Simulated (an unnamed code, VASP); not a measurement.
# Mg2Si in VASP and in the unnamed code

```
CELL_PARAMETERS angstrom
0.00000 3.15182 3.15182
3.15182 0.00000 3.15182
3.15182 3.15182 0.00000
ATOMIC_POSITIONS crystal
Mg 0.25000 0.25000 0.25000
Mg 0.75000 0.75000 0.75000
Si 0.00000 0.00000 0.00000
```

Change from the starting cell: volume scaled by 0.96.

Alike in both runs: task single point; functional PBE; k mesh 9 × 9 × 9; occupations fermi-dirac, width 0.05 eV; no spin polarisation.

```csv
,VASP,unnamed code
version,VASP 6.6.1,unnamed code
potentials or method,"VASP PAW PBE potentials, release 64 (Mg, Si), cutoff 600 eV","all-electron LAPW, scalar-relativistic"
```

VASP gave:

```
pressure (GPa) : 1.5
```

Estimate the unnamed code's values.

pressure (GPa): 1.6.

The unnamed code ran all-electron here, and VASP with PAW potentials.

Time and hardware:

|  | VASP | unnamed code |
| --- | --- | --- |
| wall time | not given | 4.2 s |
| run on | 1 core | 1 thread |
| processor | Intel Xeon Platinum 8375C (Ice Lake) | Intel Xeon 6975P-C (Granite Rapids) |
| launch command | `mpirun -np 1 vasp_std > vasp.out` | `dft run input.yaml --threads 1 --pin off --max-ram 4096MiB --backend cpu --events-out ev --progress --plain --runs-dir out` |

Each time is that of a single run on a host shared with other jobs, which can slow it. A time includes anything else that the run computed. The unnamed code was a development build. These times show the scale of the cost.
